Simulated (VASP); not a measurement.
# Ag (C2/c) in VASP: single point with PBEsol

Aim: the single point of Ag with PBEsol.

Program: VASP 6.6.1. These are calculated values, not measurements. Logs are shortened: lines on timing, memory, paths and dates and some standing lists are left out, and cuts for length are marked.

## 1. The cell of the first run

Symmetry: C2/c, No. 15, monoclinic system. Conventional cell: a = 2.867 Å, b = 4.967 Å, c = 9.369 Å, α = 90.00°, β = 91.72°, γ = 90.00°. Ag (site symmetry -1) has 12 Ag at 2.83 to 2.90 Å within 3.7 Å. Ag (site symmetry 2) has 12 Ag at 2.83 to 2.90 Å within 3.7 Å.

## 2. Single point, PBEsol (shear of c along a, cell held: +3.0 %, then relaxed in part)

File INCAR:

```
  ALGO = Fast
  EDIFF = 1E-7
  ENCUT = 520
  GGA = PS
  ISIF = 2
  ISMEAR = 0
  LASPH = True
  LCHARG = False
  LREAL = False
  LWAVE = False
  NBANDS = 30
  NELM = 80
  PREC = Accurate
  SIGMA = 0.1
```

File KPOINTS:

```
k-points
0
Gamma
  24 24 6
```

File POSCAR:

```
Ag
1.0
    2.8674622166      0.0000000000      0.0000000000
   -1.4337311083      2.4832951239      0.0000000000
    0.2809524143      0.0000000000      9.3650804762
Ag
4
Direct
    0.0000000000      0.0000000000      0.0000000000
    0.0000000000      0.0000000000      0.5000000000
    0.3333333334      0.6666666667      0.2500000000
    0.6666666666      0.3333333333      0.7500000000
```

Potentials or basis: VASP PAW PBE potentials, release 64 (Ag).

Command:

```
$ cat potpaw_PBE.64/Ag/POTCAR > POTCAR
$ mpirun -np 1 vasp_std > vasp.out
```

OUTCAR:

```text
EDIFF = 1E-7
   ENCUT = 520
   GGA = PS
   ISIF = 2
   ISMEAR = 0
   LASPH = True
   LREAL = False
   NELM = 80
   PREC = Accurate

 ion  position               nearest neighbor table
   1  0.000  0.000  0.000-   4 2.83   3 2.83   4 2.87   3 2.87   3 2.90   4 2.90
   2  0.000  0.000  0.500-   3 2.83   4 2.83   3 2.87   4 2.87   4 2.90   3 2.90
   3  0.333  0.667  0.250-   1 2.83   2 2.83   2 2.87   1 2.87   2 2.90   1 2.90
   4  0.667  0.333  0.750-   1 2.83   2 2.83   2 2.87   1 2.87   2 2.90   1 2.90

  LATTYP: Found a base centered monoclinic cell.
 ALAT       =     2.8674622166
 B/A-ratio  =     1.7320508075
 C/A-ratio  =     3.2674515327
 COS(beta)  =    -0.0299865091

  Lattice vectors:

 A1 = (  -1.4337311083,   2.4832951239,   0.0000000000)
 A2 = (  -1.4337311083,  -2.4832951239,   0.0000000000)
 A3 = (   0.2809524143,   0.0000000000,   9.3650804762)

Analysis of symmetry for initial positions (statically):
=====================================================================
 Subroutine PRICEL returns:
 Original cell was already a primitive cell.

 Routine SETGRP: Setting up the symmetry group for a
 base centered monoclinic supercell.

 Subroutine GETGRP returns: Found  4 space group operations
 (whereof  2 operations were pure point group operations)
 out of a pool of  4 trial point group operations.

The static configuration has the point symmetry S_2 .
 The point group associated with its full space group is C_2h.

Analysis of symmetry for dynamics (positions and initial velocities):
=====================================================================
 Subroutine PRICEL returns:
 Original cell was already a primitive cell.

 Routine SETGRP: Setting up the symmetry group for a
 base centered monoclinic supercell.

 Subroutine GETGRP returns: Found  4 space group operations
 (whereof  2 operations were pure point group operations)
 out of a pool of  4 trial point group operations.

The dynamic configuration has the point symmetry S_2 .
 The point group associated with its full space group is C_2h.

 Subroutine INISYM returns: Found  4 space group operations
 (whereof  2 operations are pure point group operations),
 and found     1 'primitive' translations

----------------------------------------------------------------------------------------

                                     Primitive cell

  volume of cell :      66.6864

  direct lattice vectors                    reciprocal lattice vectors
     2.867462217  0.000000000  0.000000000     0.348740428  0.201345380 -0.010462213
    -1.433731108  2.483295124  0.000000000     0.000000000  0.402690760  0.000000000
     0.280952414  0.000000000  9.365080476     0.000000000  0.000000000  0.106779648

  length of vectors
     2.867462217  2.867462217  9.369293815     0.402826645  0.402690760  0.106779648

  position of ions in fractional coordinates (direct lattice)
     0.000000000  0.000000000  0.000000000
     0.000000000  0.000000000  0.500000000
     0.333333333  0.666666667  0.250000000
     0.666666667  0.333333333  0.750000000

  ion indices of the primitive-cell ions
   primitive index   ion index
                 1           1
                 2           2
                 3           3
                 4           4

----------------------------------------------------------------------------------------

 KPOINTS: k-points

Automatic generation of k-mesh.
 Grid dimensions read from file:
 generate k-points for:   24   24    6

 Generating k-lattice:

  Cartesian coordinates                     Fractional coordinates (reciprocal lattice)
     0.014530851  0.008389391 -0.000435926     0.041666667  0.000000000  0.000000000
     0.000000000  0.016778782  0.000000000     0.000000000  0.041666667  0.000000000
     0.000000000  0.000000000  0.017796608     0.000000000  0.000000000  0.166666667

  Length of vectors
     0.016784444  0.016778782  0.017796608

  Shift w.r.t. Gamma in fractional coordinates (k-lattice)
     0.000000000  0.000000000  0.000000000

 Subroutine IBZKPT returns following result:
 ===========================================

 Found    914 irreducible k-points:

 Following reciprocal coordinates:
            Coordinates               Weight
  0.000000  0.000000  0.000000      1.000000
  0.041667 -0.000000  0.000000      4.000000
  0.083333  0.000000  0.000000      4.000000
  0.125000  0.000000  0.000000      4.000000
  0.166667 -0.000000  0.000000      4.000000
  0.208333  0.000000  0.000000      4.000000
[... 16 lines left out ...]
  0.375000  0.041667  0.000000      4.000000
  0.416667  0.041667  0.000000      4.000000
 [... further k-points ...]
   k-points           NKPTS =    914   k-points in BZ     NKDIM =    914   number of bands    NBANDS=     30
   number of dos      NEDOS =    301   number of ions     NIONS =      4
   total plane-waves  NPLWV =  40320
   dimension x,y,z NGX =    24 NGY =   24 NGZ =   70
   dimension x,y,z NGXF=    48 NGYF=   48 NGZF=  140
   ions per type =               4
   NGX,Y,Z   is equivalent  to a cutoff of  13.91, 13.91, 12.42 a.u.
   NGXF,Y,Z  is equivalent  to a cutoff of  27.83, 27.83, 24.84 a.u.
 SYSTEM =  unknown system
   PREC   = accura    normal or accurate (medium, high low for compatibility)
   ISTART =      0    job   : 0-new  1-cont  2-samecut
   ICHARG =      2    charge: 1-file 2-atom 10-const
   ISPIN  =      1    spin polarized calculation?
   LNONCOLLINEAR =      F non collinear calculations
   LSORBIT =      F    spin-orbit coupling
   LASPH  =      T    aspherical Exc in radial PAW
   ENCUT  =  520.0 eV  38.22 Ry    6.18 a.u.   5.33  5.33 17.42*2*pi/ulx,y,z
   NELM   =     80;   NELMIN=  2; NELMDL= -5     # of ELM steps
   EDIFF  = 0.1E-06   stopping-criterion for ELM
   LREAL  =      F    real-space projection
   EDIFFG = 0.1E-05   stopping-criterion for IOM
   NSW    =      0    number of steps for IOM
   IBRION =     -1    ionic relax: 0-MD 1-quasi-New 2-CG
   NFREE  =      0    steps in history (QN), initial steepest desc. (CG)
   ISIF   =      2    stress and relaxation
   ISYM   =      2    0-nonsym 1-usesym 2-fastsym
   POTIM  = 0.5000    time-step for ionic-motion
   TEBEG  =    0.0;   TEEND  =   0.0 temperature during run
   PSTRESS=    0.0 pullay stress
   NELECT =      44.0000    total number of electrons
   NUPDOWN=      -1.0000    fix difference up-down
   EMIN   =  10.00;   EMAX   =-10.00  energy-range for DOS
   EFERMI =   0.00;   METHOD = LEGACY
   ISMEAR =     0;   SIGMA  =   0.10  broadening in eV -4-tet -1-fermi 0-gaus
   EFERMI_NEDOS =   21; number of points for ismear=-14 and -15
   IALGO  =     68    algorithm
   IMIX   =      4    mixing-type and parameters
     AMIX     =   0.40;   BMIX     =  1.00
     AMIX_MAG =   1.60;   BMIX_MAG =  1.00
  volume/ion in A,a.u.               =      16.67       112.51
  Fermi-wavevector in a.u.,A,eV,Ry     =   1.425213  2.693263 27.636603  2.031233
  Thomas-Fermi vector in A             =   2.545622
   LORBIT       =      0    0 simple, 1 ext, 2 COOP (PROOUT), +10 PAW based schemes
   GGA     = PS    functional components
   LHFCALC =     F    Hartree Fock is set to
   AEXX    =    0.0000 exact exchange contribution
   IVDW    =     0    specifies the selected vdW correction
   LEPSILON=     F    determine dielectric tensor
   LRPA    =     F    only Hartree local field effects (RPA)
 non-spin polarized calculation
 RMM-DIIS sequential band-by-band and
 Gauss-broadening in eV      SIGMA  =   0.10
  energy-cutoff  :      520.00
  volume of cell :       66.69
 maximum number of plane-waves:      1820
 NGX is ok and might be reduce to    24

 number of electron      43.9999979 magnetization

 Free energy of the ion-electron system (eV)
  ---------------------------------------------------
  ext. energy  EPLUGINS =         0.00000000
  ---------------------------------------------------
  free energy    TOTEN  =       -13.22609065 eV

  energy without entropy =      -13.22123902  energy(sigma->0) =      -13.22366483

 E-fermi :   8.5655     XC(G=0): -12.5462

 val. band max:        8.5646848706   @ k =   0.2083   0.0417   0.5000
 cond. band min:       8.5699118069   @ k =   0.4583   0.0417   0.5000
 fundamental gap:      0.0052269363
 Fermi energy:         8.5655293925

 k-point     1 :       0.0000    0.0000    0.0000
  band No.  band energies     occupation
      1       0.5491      2.00000
      2       1.9780      2.00000
      3       1.9828      2.00000
      4       2.0110      2.00000
      5       3.6100      2.00000
      6       3.6685      2.00000
[... 22 lines left out ...]
     29      24.2561      0.00000
     30      25.1710      0.00000

 k-point     2 :       0.0417   -0.0000    0.0000
  band No.  band energies     occupation
      1       0.5986      2.00000
      2       2.0178      2.00000
      3       2.0301      2.00000
      4       2.0420      2.00000
      5       3.6062      2.00000
      6       3.6375      2.00000
[... 22 lines left out ...]
     29      24.2454      0.00000
     30      25.0423      0.00000

 k-point     3 :       0.0833    0.0000    0.0000
  band No.  band energies     occupation
      1       0.7448      2.00000
      2       2.1291      2.00000
      3       2.1388      2.00000
      4       2.1624      2.00000
      5       3.5190      2.00000
      6       3.5825      2.00000
[... 22 lines left out ...]
     29      24.1306      0.00000
     30      24.4979      0.00000

 k-point     4 :       0.1250    0.0000    0.0000
  band No.  band energies     occupation
      1       0.9804      2.00000
      2       2.2577      2.00000
      3       2.3245      2.00000
      4       2.3592      2.00000
      5       3.3465      2.00000
      6       3.5201      2.00000
[... 22 lines left out ...]
     29      23.5027      0.00000
     30      23.9016      0.00000

 k-point     5 :       0.1667   -0.0000    0.0000
  band No.  band energies     occupation
      1       1.2895      2.00000
      2       2.3907      2.00000
      3       2.5292      2.00000
      4       2.5810      2.00000
      5       3.1780      2.00000
      6       3.3473      2.00000
[... 22 lines left out ...]
     29      22.3515      0.00000
     30      22.8583      0.00000
[... 526 lines left out ...]
     29      20.5493      0.00000
     30      20.9623      0.00000

 k-point    22 :       0.3333    0.0417    0.0000
  band No.  band energies     occupation
      1       2.1691      2.00000
      2       2.2536      2.00000
      3       2.2987      2.00000
      4       2.7062      2.00000
      5       2.8177      2.00000
      6       3.0322      2.00000
[... 22 lines left out ...]
     29      19.9556      0.00000
     30      20.4677      0.00000

 k-point    23 :       0.3750    0.0417    0.0000
  band No.  band energies     occupation
      1       2.1046      2.00000
      2       2.1376      2.00000
      3       2.2154      2.00000
      4       2.6354      2.00000
      5       2.7356      2.00000
      6       3.0513      2.00000
[... 22 lines left out ...]
     29      19.3997      0.00000
     30      19.5704      0.00000

 k-point    24 :       0.4167    0.0417    0.0000
  band No.  band energies     occupation
      1       2.0472      2.00000
      2       2.0612      2.00000
      3       2.1548      2.00000
      4       2.5777      2.00000
      5       2.6763      2.00000
      6       3.0525      2.00000
[... 22 lines left out ...]
     29      18.4101      0.00000
     30      19.1670      0.00000

 [... further k-points ...]

------------------------ aborting loop because EDIFF is reached ----------------------------------------

  FORCE on cell =-STRESS in cart. coord.  units (eV):
  Direction    XX          YY          ZZ          XY          YZ          ZX
  --------------------------------------------------------------------------------------
  -------------------------------------------------------------------------------------
  Total       -0.1294851     -0.1758647      0.0450954      0.0000000      0.0000000     -0.3827765
  in kB       -3.1109477     -4.2252419      1.0834408      0.0000000      0.0000000     -9.1964091
  external PRESSURE =      -2.0842496 kB  Pullay stress =       0.0000000 kB

 VOLUME and BASIS-vectors are now :
 -----------------------------------------------------------------------------
  energy-cutoff  :      520.00
  volume of cell :       66.69
      direct lattice vectors                 reciprocal lattice vectors
     2.867462217  0.000000000  0.000000000     0.348740428  0.201345380 -0.010462213
    -1.433731108  2.483295124  0.000000000     0.000000000  0.402690760  0.000000000
     0.280952414  0.000000000  9.365080476     0.000000000  0.000000000  0.106779648

 POSITION                                       TOTAL-FORCE (eV/Angst)
 -----------------------------------------------------------------------------------
      0.00000      0.00000      0.00000         0.000000     -0.000000      0.000000
      0.14048      0.00000      4.68254         0.000000     -0.000000      0.000000
      0.07024      1.65553      2.34127        -0.000000     -0.006629      0.000000
      1.64445      0.82777      7.02381         0.000000      0.006629      0.000000
 -----------------------------------------------------------------------------------
    total drift:                                0.000000      0.000000      0.000000

  FREE ENERGIE OF THE ION-ELECTRON SYSTEM (eV)
  ---------------------------------------------------
  free  energy   TOTEN  =       -13.2260906456 eV

  energy  without entropy=      -13.2212390152  energy(sigma->0) =      -13.22366483
```

Wall time 13 min (1 thread of Intel Xeon Platinum 8559C (Emerald Rapids), shared host); peak memory 1.2 GiB.

What came out:

```yaml
Free_energy: -13.2261 eV
Pressure: -0.2 GPa
Largest_force: 0.007 eV/Å
Band_gap_on_the_k_mesh: zero (bands 22 and 23 overlap by 6.55 eV)
```

Forces in eV/Å, atoms in the order of the input:
```
Ag   0.000  0.000  0.000
Ag   0.000  0.000  0.000
Ag   0.000 -0.007  0.000
Ag   0.000  0.007  0.000
```

Stress tensor (GPa, compression positive):
```
-0.31  0.00 -0.92
 0.00 -0.42  0.00
-0.92  0.00  0.11
```

Levels at points of the mesh, in eV from the Fermi level:
| k point | band 20 | band 21 | band 22 | band 23 | band 24 | band 25 |
| --- | --- | --- | --- | --- | --- | --- |
| (0.00, 0.00, 0.00) | -3.43 | -3.43 | -3.01 | -3.00 | -0.54 | 3.69 |
| (0.50, 0.00, 0.00) | -2.76 | -0.31 | 0.62 | 1.01 | 1.56 | 4.21 |
| (0.00, 0.50, 0.00) | -2.74 | -0.31 | 0.62 | 1.01 | 1.54 | 4.40 |
| (0.00, 0.00, 0.50) | -3.23 | -3.14 | -3.14 | -2.59 | -2.59 | 6.57 |
| (0.50, 0.00, 0.50) | -2.81 | 0.11 | 0.23 | 1.28 | 1.47 | 4.55 |
| (0.00, 0.50, 0.50) | -2.82 | 0.17 | 0.17 | 1.37 | 1.37 | 4.81 |

Caveat: the cell differs from its parent crystal (shear of c along a, cell held: +3.0 %, then relaxed in part); the PAW data sets were made with another functional, which shifts forces and pressure a little.
